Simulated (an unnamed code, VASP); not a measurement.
## One calculation of Li2ZrO2, two programs

Contents of INCAR:

```
PREC     = Accurate       # precision mode
ENCUT    = 600            # plane-wave cutoff, eV
EDIFF    = 1E-6           # SCF threshold, eV
ISMEAR   = 0              # smearing method
SIGMA    = 0.1            # smearing width, eV
LREAL    = False          # projectors in reciprocal space
LASPH    = True           # aspherical terms in the spheres
NELM     = 100            # most SCF steps
ALGO     = Normal         # electronic algorithm
ISIF     = 3              # what is computed and relaxed
LWAVE    = False          # write WAVECAR
LCHARG   = False          # write CHGCAR
GGA      = PE             # functional
IBRION   = 2              # ionic algorithm
NSW      = 90             # ionic steps
EDIFFG   = -0.04          # ionic threshold
```

KPOINTS

```
Automatic mesh
0
Gamma
  8 8 8
```

POSCAR

```
Li2ZrO2
1.0
   -1.5976143800      1.5976143800      5.5325887300
    1.5976143800     -1.5976143800      5.5325887300
    1.5976143800      1.5976143800     -5.5325887300
Li Zr O
2 1 2
Direct
    0.3336443000      0.3336443000      0.0000000000
    0.6663557000      0.6663557000      0.0000000000
    0.0000000000      0.0000000000      0.0000000000
    0.2500000000      0.7500000000      0.5000000000
    0.7500000000      0.2500000000      0.5000000000
```

Input for the unnamed code:

```yaml
crystal:
  lattice:
    - [-1.59761438, 1.59761438, 5.53258873]
    - [1.59761438, -1.59761438, 5.53258873]
    - [1.59761438, 1.59761438, -5.53258873]
  atoms:
    - { symbol: Li, position: [0.3336443, 0.3336443, 0.0] }
    - { symbol: Li, position: [0.6663557, 0.6663557, 0.0] }
    - { symbol: Zr, position: [0.0, 0.0, 0.0] }
    - { symbol: O, position: [0.25, 0.75, 0.5] }
    - { symbol: O, position: [0.75, 0.25, 0.5] }
basis:
  ecutwfc: 420
kpoints:
  mp_grid: { grid: [8, 8, 8] }
hamiltonian:
  xc: pbe
scf:
  occupations: { method: gaussian, width: 0.1 }
  lower_state_search: "off"
output:
  forces: true
  stress: true
  eigenvalues: true
relax:
  adjacent_minimum: "off"
  f_tol: 0.04
  max_steps: 70
  cell: { stress_tol: 0.4 }
```

Change from the starting cell: species swapped into the Ho2SbO2 type (I4/mmm, No. 139).

Alike in both runs: task relaxation of cell and atoms; functional PBE; k mesh 8 × 8 × 8; occupations gaussian, width 0.1 eV; no spin polarisation.

```csv
,VASP,unnamed code
version,VASP 6.6.1,unnamed code
potentials or method,"VASP PAW PBE potentials, release 64 (Li_sv, Zr_sv, O), cutoff 600 eV","scalar-relativistic, plane waves, PAW"
valence electrons in the cell,30,30
```

```csv
,VASP,unnamed code,unnamed code less VASP
"gap on the k mesh at the Fermi level, each at its own relaxed structure (eV)",none,none,-
relaxed volume (Å³/atom),9.47,9.44,-0.027
relaxed cell length with the largest relative difference (Å),4.400,4.394,-0.0062
```

A gap of «none» marks a metal or a gap that the smearing closes.

Noted on VASP's run: the cutoff is short for stress, so the pressure is rough; the volume moved by over 15 %.

Run times:

- unnamed code: 71 s of wall time on 1 thread of an Arm Neoverse V1, started by `dft run input.yaml --threads 1 --pin off --max-ram 2560MiB --backend cpu --events-out ev --progress --plain --runs-dir out`.

Each run was timed once on a shared host, so it is rough. The unnamed code's time covers its whole relaxation, of 16 steps. The unnamed code was a development build.
